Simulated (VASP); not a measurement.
Wanted: the native input for a VASP 6.6.1 run.

| Property | Result |
| --- | --- |
| Task | relaxation of cell and atoms |
| Functional | PBEsol |
| Potentials or basis | VASP PAW PBE potentials, release 64 (Ru_pv) |
| Cutoff | 500 eV |
| k mesh | 20 × 20 × 20 |
| Occupations | gaussian, width 0.1 eV |
| Spin | no spin polarisation |
| Dipole correction | no |
| Further INCAR settings | ALGO = Normal; EDIFF = 1e-07; IBRION = 2; EDIFFG = -0.01; NSW = 100; ISIF = 3 |

The structure of Ru lies in POSCAR:

```
Ru
1.0
    0.0000000000      1.8838138372      1.8838138372
    1.8838138372      0.0000000000      1.8838138372
    1.8838138372      1.8838138372      0.0000000000
Ru
1
Direct
    0.0000000000      0.0000000000      0.0000000000
```

The input as run:

INCAR

```
PREC = Accurate
ENCUT = 500
EDIFF = 1E-7
ISMEAR = 0
SIGMA = 0.1
LREAL = False
LASPH = True
NELM = 120
ALGO = Normal
ISIF = 3
LWAVE = False
LCHARG = False
GGA = PS
IBRION = 2
NSW = 100
EDIFFG = -0.01
GGA_COMPAT = False
NELMIN = 4
```

KPOINTS

```
Automatic mesh
0
Gamma
  20 20 20
```

Potentials or basis: VASP PAW PBE potentials, release 64 (Ru_pv).

Run with:

```sh
$ cat potpaw_PBE.64/Ru_pv/POTCAR > POTCAR
$ mpirun -np 1 vasp_std > vasp.out
```

Results of the run:

```json
{
 "Relaxed volume": "13.38 Å³/atom",
 "Relaxed cell": "a = 2.665 Å, b = 2.665 Å, c = 2.665 Å, α = 60.00°, β = 60.00°, γ = 60.00°",
 "Space group after relaxing (to 0.05 Å)": "Fm-3m (No. 225)",
 "Energy gained by relaxing": "0.0 meV/atom",
 "Ionic steps": "3",
 "Pressure after relaxing": "0.0 GPa",
 "Band gap on the k mesh": "zero (band 7 reaches 15.21 eV, above the bottom of band 8 at 11.49 eV)"
}
```

Caveat: the PAW data sets were made with another functional, which shifts forces and pressure a little.

Run time: 32 s on 1 thread of Intel(R) Xeon(R) 6975P-C (Granite Rapids) (shared host), peak memory 0.16 GiB.
